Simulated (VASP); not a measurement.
# BaZrO3 (Pm-3m) in VASP: a series of runs

BaZrO3 is run at these levels: PBE, PBEsol; tasks: single point.

Everything below comes from runs of VASP 6.6.1. Logs are shortened: lines on timing, memory, paths and dates and some standing lists are left out, and cuts for length are marked.

## 1. The cell of the first run

It takes space group Pm-3m (No. 221, cubic). The conventional cell has a = 4.205 Å, b = 4.205 Å, c = 4.205 Å, α = 90.00°, β = 90.00°, γ = 90.00°. Within 3.9 Å of Ba (site symmetry m-3m) lie 12 O at 2.97 Å and 8 Zr at 3.64 Å. Zr (site symmetry m-3m) has 6 O at 2.10 Å within 2.8 Å. O (site symmetry 4/mmm) has 2 Zr at 2.10 Å within 2.8 Å.

## 2. Single point, PBE

Input file INCAR:

```
SYSTEM = BaZrO3
  PREC = Accurate
  ENCUT = 1340
  EDIFF = 1E-6
  ISMEAR = -1
  SIGMA = 0.02
  LREAL = .FALSE.
  LASPH = .TRUE.
  NELM = 120
  ALGO = Normal
  ISIF = 2
  LWAVE = .FALSE.
  LCHARG = .FALSE.
  GGA = PE
  NBANDS = 28
  GGA_COMPAT = .FALSE.
```

Input file KPOINTS:

```
regular mesh
0
G
  6 6 6
  0 0 0
```

Input file POSCAR:

```
BaZrO3
1.0
    4.2053551806      0.0000000000      0.0000000000
    0.0000000000      4.2053551806      0.0000000000
    0.0000000000      0.0000000000      4.2053551806
Ba Zr O
1 1 3
Direct
    0.0000000000      0.0000000000      0.0000000000
    0.5000000000      0.5000000000      0.5000000000
    0.5000000000      0.5000000000      0.0000000000
    0.5000000000      0.0000000000      0.5000000000
    0.0000000000      0.5000000000      0.5000000000
```

Potentials or basis: VASP PAW PBE potentials, release 64 (Ba_sv, Zr_sv, O_h).

Launch:

```bash
$ cat potpaw_PBE.64/Ba_sv/POTCAR potpaw_PBE.64/Zr_sv/POTCAR potpaw_PBE.64/O_h/POTCAR > POTCAR
$ mpirun -np 1 vasp_std > vasp.out
```

OUTCAR:

```text
SYSTEM = BaZrO3
   PREC = Accurate
   ENCUT = 1340
   EDIFF = 1E-6
   ISMEAR = -1
   LREAL = .FALSE.
   LASPH = .TRUE.
   NELM = 120
   ISIF = 2
   GGA = PE

 ion  position               nearest neighbor table
   1  0.000  0.000  0.000-   3 2.97   4 2.97   5 2.97   4 2.97   5 2.97   3 2.97   5 2.97   5 2.97
                             3 2.97   4 2.97   4 2.97   3 2.97   2 3.64   2 3.64   2 3.64   2 3.64
   2  0.500  0.500  0.500-   3 2.10   4 2.10   5 2.10   3 2.10   4 2.10   5 2.10   1 3.64   1 3.64
                             1 3.64   1 3.64   1 3.64   1 3.64   1 3.64   1 3.64
   3  0.500  0.500  0.000-   2 2.10   2 2.10   1 2.97   1 2.97   1 2.97   1 2.97
   4  0.500  0.000  0.500-   2 2.10   2 2.10   1 2.97   1 2.97   1 2.97   1 2.97
   5  0.000  0.500  0.500-   2 2.10   2 2.10   1 2.97   1 2.97   1 2.97   1 2.97

  LATTYP: Found a simple cubic cell.
 ALAT       =     4.2053551806

  Lattice vectors:

 A1 = (   4.2053551806,   0.0000000000,   0.0000000000)
 A2 = (   0.0000000000,   4.2053551806,   0.0000000000)
 A3 = (   0.0000000000,   0.0000000000,   4.2053551806)

Analysis of symmetry for initial positions (statically):
=====================================================================
 Subroutine PRICEL returns:
 Original cell was already a primitive cell.

 Routine SETGRP: Setting up the symmetry group for a
 simple cubic supercell.

 Subroutine GETGRP returns: Found 48 space group operations
 (whereof 48 operations were pure point group operations)
 out of a pool of 48 trial point group operations.

The static configuration has the point symmetry O_h .

Analysis of symmetry for dynamics (positions and initial velocities):
=====================================================================
 Subroutine PRICEL returns:
 Original cell was already a primitive cell.

 Routine SETGRP: Setting up the symmetry group for a
 simple cubic supercell.

 Subroutine GETGRP returns: Found 48 space group operations
 (whereof 48 operations were pure point group operations)
 out of a pool of 48 trial point group operations.

The dynamic configuration has the point symmetry O_h .

 Subroutine INISYM returns: Found 48 space group operations
 (whereof 48 operations are pure point group operations),
 and found     1 'primitive' translations

----------------------------------------------------------------------------------------

                                     Primitive cell

  volume of cell :      74.3718

  direct lattice vectors                    reciprocal lattice vectors
     4.205355181  0.000000000  0.000000000     0.237792043  0.000000000  0.000000000
     0.000000000  4.205355181  0.000000000     0.000000000  0.237792043  0.000000000
     0.000000000  0.000000000  4.205355181     0.000000000  0.000000000  0.237792043

  length of vectors
     4.205355181  4.205355181  4.205355181     0.237792043  0.237792043  0.237792043

  position of ions in fractional coordinates (direct lattice)
     0.000000000  0.000000000  0.000000000
     0.500000000  0.500000000  0.500000000
     0.500000000  0.500000000  0.000000000
     0.500000000  0.000000000  0.500000000
     0.000000000  0.500000000  0.500000000

  ion indices of the primitive-cell ions
   primitive index   ion index
                 1           1
                 2           2
                 3           3
                 4           4
                 5           5

----------------------------------------------------------------------------------------

 KPOINTS: regular mesh

Automatic generation of k-mesh.
 Grid dimensions read from file:
 generate k-points for:    6    6    6

 Generating k-lattice:

  Cartesian coordinates                     Fractional coordinates (reciprocal lattice)
     0.039632007  0.000000000  0.000000000     0.166666667  0.000000000  0.000000000
     0.000000000  0.039632007  0.000000000     0.000000000  0.166666667  0.000000000
     0.000000000  0.000000000  0.039632007     0.000000000  0.000000000  0.166666667

  Length of vectors
     0.039632007  0.039632007  0.039632007

  Shift w.r.t. Gamma in fractional coordinates (k-lattice)
     0.000000000  0.000000000  0.000000000

 Subroutine IBZKPT returns following result:
 ===========================================

 Found     20 irreducible k-points:

 Following reciprocal coordinates:
            Coordinates               Weight
  0.000000  0.000000  0.000000      1.000000
  0.166667  0.000000  0.000000      6.000000
  0.333333  0.000000  0.000000      6.000000
  0.500000  0.000000  0.000000      3.000000
  0.166667  0.166667  0.000000     12.000000
  0.333333  0.166667  0.000000     24.000000
[... 12 lines left out ...]
  0.500000  0.500000  0.333333      6.000000
  0.500000  0.500000  0.500000      1.000000
   k-points           NKPTS =     20   k-points in BZ     NKDIM =     20   number of bands    NBANDS=     28
   number of dos      NEDOS =    301   number of ions     NIONS =      5
   total plane-waves  NPLWV = 125000
   dimension x,y,z NGX =    50 NGY =   50 NGZ =   50
   dimension x,y,z NGXF=   100 NGYF=  100 NGZF=  100
   ions per type =               1   1   3
   NGX,Y,Z   is equivalent  to a cutoff of  19.77, 19.77, 19.77 a.u.
   NGXF,Y,Z  is equivalent  to a cutoff of  39.53, 39.53, 39.53 a.u.
 SYSTEM =  BaZrO3
   PREC   = accura    normal or accurate (medium, high low for compatibility)
   ISTART =      0    job   : 0-new  1-cont  2-samecut
   ICHARG =      2    charge: 1-file 2-atom 10-const
   ISPIN  =      1    spin polarized calculation?
   LNONCOLLINEAR =      F non collinear calculations
   LSORBIT =      F    spin-orbit coupling
   LASPH  =      T    aspherical Exc in radial PAW
   ENCUT  = 1340.0 eV  98.49 Ry    9.92 a.u.  12.55 12.55 12.55*2*pi/ulx,y,z
   NELM   =    120;   NELMIN=  2; NELMDL= -5     # of ELM steps
   EDIFF  = 0.1E-05   stopping-criterion for ELM
   LREAL  =      F    real-space projection
   EDIFFG = 0.1E-04   stopping-criterion for IOM
   NSW    =      0    number of steps for IOM
   IBRION =     -1    ionic relax: 0-MD 1-quasi-New 2-CG
   NFREE  =      0    steps in history (QN), initial steepest desc. (CG)
   ISIF   =      2    stress and relaxation
   ISYM   =      2    0-nonsym 1-usesym 2-fastsym
   POTIM  = 0.5000    time-step for ionic-motion
   TEBEG  =    0.0;   TEEND  =   0.0 temperature during run
   PSTRESS=    0.0 pullay stress
   NELECT =      40.0000    total number of electrons
   NUPDOWN=      -1.0000    fix difference up-down
   EMIN   =  10.00;   EMAX   =-10.00  energy-range for DOS
   EFERMI =   0.00;   METHOD = LEGACY
   ISMEAR =    -1;   SIGMA  =   0.02  broadening in eV -4-tet -1-fermi 0-gaus
   EFERMI_NEDOS =   21; number of points for ismear=-14 and -15
   IALGO  =     38    algorithm
   IMIX   =      4    mixing-type and parameters
     AMIX     =   0.40;   BMIX     =  1.00
     AMIX_MAG =   1.60;   BMIX_MAG =  1.00
  volume/ion in A,a.u.               =      14.87       100.38
  Fermi-wavevector in a.u.,A,eV,Ry     =   1.331350  2.515886 24.116218  1.772492
  Thomas-Fermi vector in A             =   2.460367
   LORBIT       =      0    0 simple, 1 ext, 2 COOP (PROOUT), +10 PAW based schemes
   GGA     = PE    functional components
   LHFCALC =     F    Hartree Fock is set to
   AEXX    =    0.0000 exact exchange contribution
   IVDW    =     0    specifies the selected vdW correction
   LEPSILON=     F    determine dielectric tensor
   LRPA    =     F    only Hartree local field effects (RPA)
 non-spin polarized calculation
  energy-cutoff  :     1340.00
  volume of cell :       74.37
 maximum number of plane-waves:      8340
   NGX = 25   NGY = 25   NGZ = 25

 number of electron      39.9999999 magnetization

 Free energy of the ion-electron system (eV)
  ---------------------------------------------------
  ext. energy  EPLUGINS =         0.00000000
  ---------------------------------------------------
  free energy    TOTEN  =       -41.73156083 eV

  energy without entropy =      -41.73156083  energy(sigma->0) =      -41.73156083

 E-fermi :   4.5015     XC(G=0): -10.7237

 val. band max:        4.0240073122   @ k =   0.5000   0.5000   0.5000
 cond. band min:       7.1966082627   @ k =   0.0000   0.0000   0.0000
 fundamental gap:      3.1726009505
 Fermi energy:         4.5015209076

 k-point     1 :       0.0000    0.0000    0.0000
  band No.  band energies     occupation
      1     -43.0540      2.00000
      2     -21.3177      2.00000
      3     -21.2017      2.00000
      4     -21.2017      2.00000
      5     -21.2017      2.00000
      6     -12.3255      2.00000
[... 20 lines left out ...]
     27      11.3704      0.00000
     28      11.3704      0.00000

 k-point     2 :       0.1667    0.0000    0.0000
  band No.  band energies     occupation
      1     -43.0532      2.00000
      2     -21.3977      2.00000
      3     -21.2001      2.00000
      4     -21.2001      2.00000
      5     -21.1680      2.00000
      6     -12.3294      2.00000
[... 20 lines left out ...]
     27      11.3713      0.00000
     28      12.1584      0.00000

 k-point     3 :       0.3333    0.0000    0.0000
  band No.  band energies     occupation
      1     -43.0516      2.00000
      2     -21.5254      2.00000
      3     -21.1968      2.00000
      4     -21.1968      2.00000
      5     -21.1280      2.00000
      6     -12.4279      2.00000
[... 20 lines left out ...]
     27      11.5829      0.00000
     28      11.7744      0.00000

 k-point     4 :       0.5000    0.0000    0.0000
  band No.  band energies     occupation
      1     -43.0509      2.00000
      2     -21.5835      2.00000
      3     -21.1952      2.00000
      4     -21.1952      2.00000
      5     -21.1116      2.00000
      6     -12.4848      2.00000
[... 454 lines left out ...]
     27      12.2248      0.00000
     28      12.9043      0.00000

 k-point    19 :       0.5000    0.5000    0.3333
  band No.  band energies     occupation
      1     -43.0455      2.00000
      2     -21.4261      2.00000
      3     -21.4261      2.00000
      4     -21.3674      2.00000
      5     -21.2031      2.00000
      6     -11.4132      2.00000
[... 20 lines left out ...]
     27      12.4828      0.00000
     28      13.2247      0.00000

 k-point    20 :       0.5000    0.5000    0.5000
  band No.  band energies     occupation
      1     -43.0447      2.00000
      2     -21.4238      2.00000
      3     -21.4238      2.00000
      4     -21.4238      2.00000
      5     -21.1944      2.00000
      6     -11.1399      2.00000
[... 20 lines left out ...]
     27      13.1053      0.00000
     28      13.1053      0.00000

------------------------ aborting loop because EDIFF is reached ----------------------------------------

  FORCE on cell =-STRESS in cart. coord.  units (eV):
  Direction    XX          YY          ZZ          XY          YZ          ZX
  --------------------------------------------------------------------------------------
  -------------------------------------------------------------------------------------
  Total        1.5218887      1.5218887      1.5218887     -0.0000000      0.0000000     -0.0000000
  in kB       32.7857736     32.7857736     32.7857736     -0.0000000      0.0000000     -0.0000000
  external PRESSURE =      32.7857736 kB  Pullay stress =       0.0000000 kB

 VOLUME and BASIS-vectors are now :
 -----------------------------------------------------------------------------
  energy-cutoff  :     1340.00
  volume of cell :       74.37
      direct lattice vectors                 reciprocal lattice vectors
     4.205355181  0.000000000  0.000000000     0.237792043  0.000000000  0.000000000
     0.000000000  4.205355181  0.000000000     0.000000000  0.237792043  0.000000000
     0.000000000  0.000000000  4.205355181     0.000000000  0.000000000  0.237792043

 POSITION                                       TOTAL-FORCE (eV/Angst)
 -----------------------------------------------------------------------------------
      0.00000      0.00000      0.00000         0.000000      0.000000      0.000000
      2.10268      2.10268      2.10268         0.000000      0.000000      0.000000
      2.10268      2.10268      0.00000         0.000000      0.000000      0.000000
      2.10268      0.00000      2.10268         0.000000      0.000000      0.000000
      0.00000      2.10268      2.10268         0.000000      0.000000      0.000000
 -----------------------------------------------------------------------------------
    total drift:                                0.000000     -0.000000      0.000000

  FREE ENERGIE OF THE ION-ELECTRON SYSTEM (eV)
  ---------------------------------------------------
  free  energy   TOTEN  =       -41.7315608328 eV

  energy  without entropy=      -41.7315608328  energy(sigma->0) =      -41.73156083
```

It took 2.6 min on 1 thread of Intel Xeon Platinum 8375C at 2.90GHz (Ice Lake), shared host; peak memory 0.46 GiB.

Results:

| Property | Result |
| --- | --- |
| Free energy | -41.7316 eV |
| Pressure | 3.3 GPa |
| Band gap on the k mesh | 3.17 eV (least direct gap 3.40 eV) |

Caveat: the cell stands under pressure; spin-orbit coupling is left out, which moves the levels of the heavy elements.

(Part 1 of 2 ends here.)
